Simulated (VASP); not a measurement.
# Te2Mo in VASP: single point with PBEsol+D4

Aim: the single point of Te2Mo with PBEsol+D4.

All numbers are computed with VASP 6.6.1; they aren't measurements. Logs are shortened: lines on timing, memory, paths and dates and some standing lists are left out, and cuts for length are marked.

## (1) The cell of the first run

The cell holds a slab with vacuum, 3 atoms: a = 3.410 Å, b = 3.410 Å, c = 25.300 Å, α = 90.00°, β = 90.00°, γ = 120.00°.

## (2) Single point, PBEsol+D4

Input file INCAR:

```
ALGO = Normal
DIPOL = 0.5 0.5 0.357
EDIFF = 1E-6
ENCUT = 400
GGA = PS
GGA_COMPAT = False
IDIPOL = 3
ISIF = 2
ISMEAR = 0
IVDW = 13
LASPH = True
LCHARG = False
LDIPOL = True
LREAL = False
LWAVE = False
NBANDS = 20
NELM = 120
NELMDL = -8
PREC = Accurate
SIGMA = 0.04
```

Input file KPOINTS:

```
k-points
0
Gamma
  12 12 1
```

Input file POSCAR:

```
Te2Mo
1.0
    3.4095353307      0.0000000000      0.0000000000
   -1.7047676654      2.9527442115      0.0000000000
    0.0000000000      0.0000000000     25.3000000000
Te Mo
2 1
Direct
    0.6666666667      0.3333333333      0.2843930649
    0.6666666667      0.3333333333      0.4291685743
    0.3333333333      0.6666666667      0.3567677730
```

Potentials or basis: VASP PAW PBE potentials, release 64 (Te, Mo_sv).

Started as:

```bash
$ cat potpaw_PBE.64/Te/POTCAR potpaw_PBE.64/Mo_sv/POTCAR > POTCAR
$ mpirun -np 1 vasp_std > vasp.out
```

OUTCAR:

```text
EDIFF = 1E-6
   ENCUT = 400
   GGA = PS
   ISIF = 2
   ISMEAR = 0
   IVDW = 13
   LASPH = True
   LREAL = False
   NELM = 120
   NELMDL = -8
   PREC = Accurate

 ion  position               nearest neighbor table
   1  0.667  0.333  0.284-   3 2.69   3 2.69   3 2.69   2 3.66
   2  0.667  0.333  0.429-   3 2.69   3 2.69   3 2.69   1 3.66
   3  0.333  0.667  0.357-   1 2.69   1 2.69   1 2.69   2 2.69   2 2.69   2 2.69

  LATTYP: Found a hexagonal cell.
 ALAT       =     3.4095353307
 C/A-ratio  =     7.4203659872

  Lattice vectors:

 A1 = (   3.4095353307,   0.0000000000,   0.0000000000)
 A2 = (  -1.7047676654,   2.9527442115,   0.0000000000)
 A3 = (   0.0000000000,   0.0000000000,  25.3000000000)

Analysis of symmetry for initial positions (statically):
=====================================================================
 Subroutine PRICEL returns:
 Original cell was already a primitive cell.

 Routine SETGRP: Setting up the symmetry group for a
 hexagonal supercell.

 Subroutine GETGRP returns: Found  6 space group operations
 (whereof  6 operations were pure point group operations)
 out of a pool of 24 trial point group operations.

The static configuration has the point symmetry C_3v.

Analysis of symmetry for dynamics (positions and initial velocities):
=====================================================================
 Subroutine PRICEL returns:
 Original cell was already a primitive cell.

 Routine SETGRP: Setting up the symmetry group for a
 hexagonal supercell.

 Subroutine GETGRP returns: Found  6 space group operations
 (whereof  6 operations were pure point group operations)
 out of a pool of 24 trial point group operations.

The dynamic configuration has the point symmetry C_3v.

 Subroutine INISYM returns: Found  6 space group operations
 (whereof  6 operations are pure point group operations),
 and found     1 'primitive' translations

----------------------------------------------------------------------------------------

                                     Primitive cell

  volume of cell :     254.7074

  direct lattice vectors                    reciprocal lattice vectors
     3.409535331  0.000000000  0.000000000     0.293295098  0.169334004  0.000000000
    -1.704767665  2.952744212  0.000000000     0.000000000  0.338668008  0.000000000
     0.000000000  0.000000000 25.300000000     0.000000000  0.000000000  0.039525692
[... 84 lines left out ...]
   IBRION =     -1    ionic relax: 0-MD 1-quasi-New 2-CG
   NFREE  =      0    steps in history (QN), initial steepest desc. (CG)
   ISIF   =      2    stress and relaxation
   ISYM   =      2    0-nonsym 1-usesym 2-fastsym
   POTIM  = 0.5000    time-step for ionic-motion
   TEBEG  =    0.0;   TEEND  =   0.0 temperature during run
   PSTRESS=    0.0 pullay stress
   NELECT =      26.0000    total number of electrons
   NUPDOWN=      -1.0000    fix difference up-down
   EMIN   =  10.00;   EMAX   =-10.00  energy-range for DOS
   EFERMI =   0.00;   METHOD = LEGACY
   ISMEAR =     0;   SIGMA  =   0.04  broadening in eV -4-tet -1-fermi 0-gaus
   EFERMI_NEDOS =   21; number of points for ismear=-14 and -15
   IALGO  =     38    algorithm
   IMIX   =      4    mixing-type and parameters
     AMIX     =   0.40;   BMIX     =  1.00
     AMIX_MAG =   1.60;   BMIX_MAG =  1.00
  volume/ion in A,a.u.               =      84.90       572.95
  Fermi-wavevector in a.u.,A,eV,Ry     =   0.765101  1.445831  7.964572  0.585380
  Thomas-Fermi vector in A             =   1.865148
   LORBIT       =      0    0 simple, 1 ext, 2 COOP (PROOUT), +10 PAW based schemes
   GGA     = PS    functional components
   LHFCALC =     F    Hartree Fock is set to
   AEXX    =    0.0000 exact exchange contribution
   IVDW    =    13    specifies the selected vdW correction
   LEPSILON=     F    determine dielectric tensor
   LRPA    =     F    only Hartree local field effects (RPA)
 non-spin polarized calculation
 Gauss-broadening in eV      SIGMA  =   0.04
  energy-cutoff  :      400.00
  volume of cell :      254.71
 maximum number of plane-waves:      4693
 NGX is ok and might be reduce to    24
   NGX = 11   NGY = 11   NGZ = 83

 dipolmoment           0.000000      0.000000      0.000004 electrons x Angstroem

 number of electron      25.9999996 magnetization

 dipolmoment           0.000000      0.000000     -0.000047 electrons x Angstroem

 Free energy of the ion-electron system (eV)
  ---------------------------------------------------
  ext. energy  EPLUGINS =         0.00000000
  ---------------------------------------------------
  free energy    TOTEN  =       -19.57011726 eV

  energy without entropy =      -19.57011726  energy(sigma->0) =      -19.57011726

 E-fermi :  -0.7979     XC(G=0):  -3.4555

 val. band max:       -1.0905904120   @ k =   0.5000  -0.0000   0.0000
 cond. band min:       0.1136693726   @ k =   0.2500   0.1667   0.0000
 fundamental gap:      1.2042597847
 Fermi energy:        -0.7978987479

 k-point     1 :       0.0000    0.0000    0.0000
  band No.  band energies     occupation
      1     -61.5771      2.00000
      2     -35.8481      2.00000
      3     -35.6148      2.00000
      4     -35.6148      2.00000
      5     -14.1683      2.00000
      6     -13.2400      2.00000
[... 426 lines left out ...]
     19       4.2117      0.00000
     20       6.1875      0.00000

------------------------ aborting loop because EDIFF is reached ----------------------------------------

 vacuum level on the upper side and lower side of the slab       (xc-potential included)        -0.007        -0.006

  DFT-D4 for vdW energy calculation

  Edisp (eV):   -0.70685

  FORCE on cell =-STRESS in cart. coord.  units (eV):
  Direction    XX          YY          ZZ          XY          YZ          ZX
  --------------------------------------------------------------------------------------
  -------------------------------------------------------------------------------------
  Total       1.14028     1.14028     0.01746    -0.00000    -0.00000    -0.00000
  in kB       7.17266     7.17266     0.10981    -0.00000    -0.00000    -0.00000
  external pressure =        4.82 kB  Pullay stress =        0.00 kB

 VOLUME and BASIS-vectors are now :
 -----------------------------------------------------------------------------
  energy-cutoff  :      400.00
  volume of cell :      254.71
      direct lattice vectors                 reciprocal lattice vectors
     3.409535331  0.000000000  0.000000000     0.293295098  0.169334004  0.000000000
    -1.704767665  2.952744212  0.000000000     0.000000000  0.338668008  0.000000000
     0.000000000  0.000000000 25.300000000     0.000000000  0.000000000  0.039525692

 POSITION                                       TOTAL-FORCE (eV/Angst)
 -----------------------------------------------------------------------------------
      1.70477      0.98425      7.19514         0.000000     -0.000000     -0.034035
      1.70477      0.98425     10.85796         0.000000     -0.000000      0.026448
     -0.00000      1.96850      9.02622        -0.000000      0.000000      0.007587
 -----------------------------------------------------------------------------------
    total drift:                                0.000000     -0.000000     -0.000227

  FREE ENERGIE OF THE ION-ELECTRON SYSTEM (eV)
  ---------------------------------------------------
  free  energy   TOTEN  =       -20.2769625904 eV

  energy  without entropy=      -20.2769625904  energy(sigma->0) =      -20.27696259

 vacuum level on the upper side and lower side of the slab         3.739         3.740
```

stdout:

```text
POSCAR found type information on POSCAR TeMo
 POSCAR found :  2 types and       3 ions
 scaLAPACK will be used
 -----------------------------------------------------------------------------
|                                                                             |
|                                                                             |
|     You enforced a specific xc type in the INCAR file but a different       |
|     I HOPE YOU KNOW WHAT YOU ARE DOING!                                     |
|                                                                             |
 -----------------------------------------------------------------------------

 LDA part: xc-table for (Slater+PW92), standard interpolation
 POSCAR, INCAR and KPOINTS ok, starting setup
 FFT: planning ... GRIDC
 FFT: planning ... GRID_SOFT
 FFT: planning ... GRID
 WAVECAR not read
 entering main loop
```

Wall time 2.2 min (1 thread of Intel Xeon 8481C, shared host); peak memory 0.32 GiB.

Results:

| Item | Value |
| --- | --- |
| Free energy | -20.2770 eV |
| Largest force | 0.034 eV/Å |
| Band gap on the k mesh | 1.20 eV (least direct gap 1.42 eV) |
| Dispersion energy per atom | -0.236 eV |

Forces in eV/Å, atoms in the order of the input:
```
Te   0.000  0.000 -0.034
Te   0.000  0.000  0.026
Mo   0.000  0.000  0.008
```

Caveat: the PAW data sets were made with another functional, which shifts forces and pressure a little; spin-orbit coupling is left out, which moves the levels of the heavy elements.
